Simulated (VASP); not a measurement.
# Co5Ru (P-62m) in VASP: relaxation of cell and atoms with PBE

Aim: the relaxation of cell and atoms of Co5Ru with PBE.

Everything below comes from runs of VASP 6.6.1. Logs are shortened: lines on timing, memory, paths and dates and some standing lists are left out, and cuts for length are marked.

**1. The cell of the first run**

The structure is hexagonal, space group P-62m (No. 189). Conventional cell: a = 4.347 Å, b = 4.347 Å, c = 4.013 Å, α = 90.00°, β = 90.00°, γ = 120.00°. Co (site symmetry -6) has 9 Co at 2.48 to 2.51 Å and 3 Ru at 2.51 Å within 3.3 Å. Within 3.3 Å of Co (site symmetry m2m) lie 2 Ru at 2.48 Å and 10 Co at 2.48 to 2.51 Å. Ru (site symmetry -62m) has 12 Co at 2.48 to 2.51 Å within 3.3 Å.

**2. Relaxation of cell and atoms, PBE, collinear spin, ferromagnetic start**

File INCAR:

```
SYSTEM = Co5Ru
  PREC = Accurate
  ENCUT = 600
  EDIFF = 1E-7
  ISMEAR = 0
  SIGMA = 0.1
  LREAL = .FALSE.
  LASPH = .TRUE.
  NELM = 150
  ALGO = Fast
  ISIF = 3
  LWAVE = .FALSE.
  LCHARG = .FALSE.
  ISPIN = 2
  MAGMOM = 3 3 3 3 3 0
  LORBIT = 11
  LMAXMIX = 4
  GGA = PE
  IBRION = 2
  NSW = 90
  EDIFFG = -0.04
```

File KPOINTS:

```
regular mesh
0
G
  6 6 4
  0 0 0
```

File POSCAR:

```
Co5Ru
1.0
    4.3472457800      0.0000000000      0.0000000000
   -2.1736228900      3.7648252800      0.0000000000
    0.0000000000      0.0000000000      4.0132665400
Co Ru
5 1
Direct
    0.6666666700      0.3333333300      0.0000000000
    0.3333333300      0.6666666700      0.0000000000
    0.0000000000      0.3333333300      0.5000000000
    0.6666666700      0.6666666700      0.5000000000
    0.3333333300      0.0000000000      0.5000000000
    0.0000000000      0.0000000000      0.0000000000
```

Potentials or basis: VASP PAW PBE potentials, release 64 (Co, Ru_pv).

The run is started by

```
$ cat potpaw_PBE.64/Co/POTCAR potpaw_PBE.64/Ru_pv/POTCAR > POTCAR
$ mpirun -np 1 vasp_std > vasp.out
```

OUTCAR:

```text
SYSTEM = Co5Ru
   PREC = Accurate
   ENCUT = 600
   EDIFF = 1E-7
   ISMEAR = 0
   LREAL = .FALSE.
   LASPH = .TRUE.
   NELM = 150
   ISIF = 3
   ISPIN = 2
   LORBIT = 11
   GGA = PE
   IBRION = 2
   NSW = 90
   EDIFFG = -0.04

 ion  position               nearest neighbor table
   1  0.667  0.333  0.000-   3 2.48   3 2.48   5 2.48   5 2.48   4 2.48   4 2.48   2 2.51   6 2.51
                             2 2.51   6 2.51   6 2.51   2 2.51
   2  0.333  0.667  0.000-   5 2.48   5 2.48   3 2.48   3 2.48   4 2.48   4 2.48   1 2.51   6 2.51
                             1 2.51   6 2.51   6 2.51   1 2.51
   3  0.000  0.333  0.500-   6 2.48   6 2.48   1 2.48   1 2.48   2 2.48   2 2.48   4 2.51   5 2.51
                             5 2.51   4 2.51   4 2.51   5 2.51
   4  0.667  0.667  0.500-   6 2.48   6 2.48   1 2.48   1 2.48   2 2.48   2 2.48   3 2.51   5 2.51
                             5 2.51   3 2.51   3 2.51   5 2.51
   5  0.333  0.000  0.500-   2 2.48   2 2.48   6 2.48   6 2.48   1 2.48   1 2.48   3 2.51   4 2.51
                             3 2.51   4 2.51   3 2.51   4 2.51
   6  0.000  0.000  0.000-   3 2.48   4 2.48   3 2.48   4 2.48   5 2.48   5 2.48   1 2.51   2 2.51
                             2 2.51   1 2.51   1 2.51   2 2.51

  LATTYP: Found a hexagonal cell.
 ALAT       =     4.3472457800
 C/A-ratio  =     0.9231745209

  Lattice vectors:

 A1 = (   4.3472457800,   0.0000000000,   0.0000000000)
 A2 = (  -2.1736228900,   3.7648252800,   0.0000000000)
 A3 = (   0.0000000000,   0.0000000000,   4.0132665400)

Analysis of symmetry for initial positions (statically):
=====================================================================
 Subroutine PRICEL returns:
 Original cell was already a primitive cell.

 Routine SETGRP: Setting up the symmetry group for a
 hexagonal supercell.

 Subroutine GETGRP returns: Found 12 space group operations
 (whereof 12 operations were pure point group operations)
 out of a pool of 24 trial point group operations.

The static configuration has the point symmetry D_3h.

Analysis of symmetry for dynamics (positions and initial velocities):
=====================================================================
 Subroutine PRICEL returns:
 Original cell was already a primitive cell.

 Routine SETGRP: Setting up the symmetry group for a
 hexagonal supercell.

 Subroutine GETGRP returns: Found 12 space group operations
 (whereof 12 operations were pure point group operations)
 out of a pool of 24 trial point group operations.

The dynamic configuration has the point symmetry D_3h.

[... 160 lines left out ...]

 number of electron      58.9999989 magnetization       6.4880541

 Free energy of the ion-electron system (eV)
  ---------------------------------------------------
  ext. energy  EPLUGINS =         0.00000000
  ---------------------------------------------------
  free energy    TOTEN  =       -43.77268603 eV

  energy without entropy =      -43.72597884  energy(sigma->0) =      -43.74933243

------------------------ aborting loop because EDIFF is reached ----------------------------------------

  FORCE on cell =-STRESS in cart. coord.  units (eV):
  Direction    XX          YY          ZZ          XY          YZ          ZX
  --------------------------------------------------------------------------------------
  -------------------------------------------------------------------------------------
  Total        2.5513488      2.5513488      3.2858054      0.0000000     -0.0000000      0.0000000
  in kB       62.2333801     62.2333801     80.1484999      0.0000000     -0.0000000      0.0000000
  external PRESSURE =      68.2050867 kB  Pullay stress =       0.0000000 kB
[... 147 lines left out ...]
--------------------------------------- Ionic step        5  -------------------------------------------

 number of electron      59.0000007 magnetization       7.2717754

 Free energy of the ion-electron system (eV)
  ---------------------------------------------------
  ext. energy  EPLUGINS =         0.00000000
  ---------------------------------------------------
  free energy    TOTEN  =       -43.84151503 eV

  energy without entropy =      -43.79101025  energy(sigma->0) =      -43.81626264

 E-fermi :  10.7316     XC(G=0): -13.5551

 val. band max:       10.7195961611   @ k =   0.1667   0.0000   0.2500
 cond. band min:      10.7348131984   @ k =   0.0000   0.0000   0.2500
 fundamental gap:      0.0152170373
 Fermi energy:        10.7315657278

 spin component 1

 k-point     1 :       0.0000    0.0000    0.0000
  band No.  band energies     occupation
      1     -32.1759      1.00000
      2     -32.1759      1.00000
      3     -32.1564      1.00000
      4       2.0329      1.00000
      5       5.3466      1.00000
      6       6.2932      1.00000
[... 913 lines left out ...]
     40      21.1770      0.00000
     41      21.7523      0.00000
 Fermi energy:        10.7315657278

 spin component 2

 k-point     1 :       0.0000    0.0000    0.0000
  band No.  band energies     occupation
      1     -31.9649      1.00000
      2     -31.9649      1.00000
      3     -31.8992      1.00000
      4       2.0512      1.00000
      5       5.8658      1.00000
      6       7.0340      1.00000
[... 913 lines left out ...]
     40      21.5755      0.00000
     41      22.2484      0.00000
 [bands above 41 left out]

------------------------ aborting loop because EDIFF is reached ----------------------------------------

  FORCE on cell =-STRESS in cart. coord.  units (eV):
  Direction    XX          YY          ZZ          XY          YZ          ZX
  --------------------------------------------------------------------------------------
  -------------------------------------------------------------------------------------
  Total        0.2192233      0.2192233     -0.1977842      0.0000000     -0.0000000      0.0000000
  in kB        5.1849363      5.1849363     -4.6778706      0.0000000     -0.0000000      0.0000000
  external PRESSURE =       1.8973340 kB  Pullay stress =       0.0000000 kB
[... 21 lines left out ...]
  FREE ENERGIE OF THE ION-ELECTRON SYSTEM (eV)
  ---------------------------------------------------
  free  energy   TOTEN  =       -43.8415150277 eV

  energy  without entropy=      -43.7910102459  energy(sigma->0) =      -43.81626264

 reached required accuracy - stopping structural energy minimisation

 total charge

# of ion       s       p       d       tot
------------------------------------------
    1        0.499   0.535   7.281   8.315
    2        0.499   0.535   7.281   8.315
    3        0.481   0.520   7.257   8.258
    4        0.481   0.520   7.257   8.258
    5        0.481   0.520   7.257   8.258
    6        0.413   6.304   5.975  12.692
--------------------------------------------------
tot          2.853   8.933  42.308  54.095

 magnetization (x)

# of ion       s       p       d       tot
------------------------------------------
    1       -0.002  -0.031   1.273   1.240
    2       -0.002  -0.031   1.273   1.240
    3       -0.012  -0.034   1.596   1.551
    4       -0.012  -0.034   1.596   1.551
    5       -0.012  -0.034   1.596   1.551
    6       -0.017  -0.029   0.276   0.231
--------------------------------------------------
tot         -0.055  -0.192   7.612   7.364
```

OSZICAR:

```text
N       E                     dE             d eps       ncg     rms          rms(c)
DAV:   1     0.572367318156E+03    0.57237E+03   -0.28947E+04  3652   0.203E+03
[... 75 lines left out ...]
RMM:   5    -0.438415789664E+02    0.90174E-03   -0.16653E-03  3666   0.353E-01    0.135E-01
RMM:   6    -0.438415382375E+02    0.40729E-04   -0.57583E-04  4255   0.138E-01    0.648E-02
RMM:   7    -0.438415177065E+02    0.20531E-04   -0.48096E-05  3774   0.454E-02    0.271E-02
RMM:   8    -0.438415147208E+02    0.29858E-05   -0.16477E-05  3794   0.225E-02    0.107E-02
RMM:   9    -0.438415152259E+02   -0.50516E-06   -0.45545E-06  4229   0.117E-02    0.413E-03
RMM:  10    -0.438415151020E+02    0.12389E-06   -0.65072E-07  3220   0.428E-03    0.195E-03
RMM:  11    -0.438415150277E+02    0.74300E-07   -0.12985E-07  2331   0.233E-03
   5 F= -.43841515E+02 E0= -.43816263E+02  d E =-.111010E-01  mag=     7.2718
```

Wall time 12 min (1 thread of AMD EPYC 7R13 (Zen 3), shared host); peak memory 0.26 GiB.

Results:

* Free energy: -43.8415 eV
* Relaxed volume: 11.29 Å³/atom
* Relaxed cell: a = 4.379 Å, b = 4.379 Å, c = 4.079 Å, α = 90.00°, β = 90.00°, γ = 120.00°
* Space group after relaxing (to 0.1 Å): P-62m (No. 189)
* Energy gained by relaxing: 11.5 meV/atom
* Ionic steps: 5
* Pressure after relaxing: 0.2 GPa
* Largest force after relaxing: 0.030 eV/Å
* Net moment: 7.27 μB per cell
* Site moments: Co +1.24, +1.55 (each value once); Ru +0.23 μB
* Valence electrons inside the program's atomic spheres: Co 8.31, 8.26 (each value once); Ru 12.69

Forces in eV/Å, atoms in the order of the input:
```
Co   0.000  0.000  0.000
Co   0.000  0.000  0.000
Co  -0.015  0.026  0.000
Co  -0.015 -0.026  0.000
Co   0.030  0.000  0.000
Ru   0.000  0.000  0.000
```

The path:
| step | energy change (eV) | largest force (eV/Å) | pressure (GPa) | volume (Å³) |
| --- | --- | --- | --- | --- |
| 1 | 0.0000 | 0.5081 | 6.82 | 65.68 |
| 2 | -0.0195 | 0.1459 | -5.98 | 70.21 |
| 3 | -0.0577 | 0.2844 | -0.87 | 68.07 |
| 4 | -0.0675 | 0.1177 | -0.20 | 67.86 |
| 5 | -0.0688 | 0.0296 | 0.19 | 67.74 |

Final structure:
```yaml
crystal:
  lattice:
    - [4.37885, 0.00000, 0.00000]
    - [-2.18942, 3.79219, 0.00000]
    - [0.00000, 0.00000, 4.07947]
  atoms:
    - { symbol: Co, position: [0.66667, 0.33333, 0.00000] }
    - { symbol: Co, position: [0.33333, 0.66667, 0.00000] }
    - { symbol: Co, position: [0.00000, 0.34133, 0.50000] }
    - { symbol: Co, position: [0.65867, 0.65867, 0.50000] }
    - { symbol: Co, position: [0.34133, 0.00000, 0.50000] }
    - { symbol: Ru, position: [0.00000, 0.00000, 0.00000] }
```

Caveat: the k points lie up to 0.39 Å⁻¹ apart in the final cell.
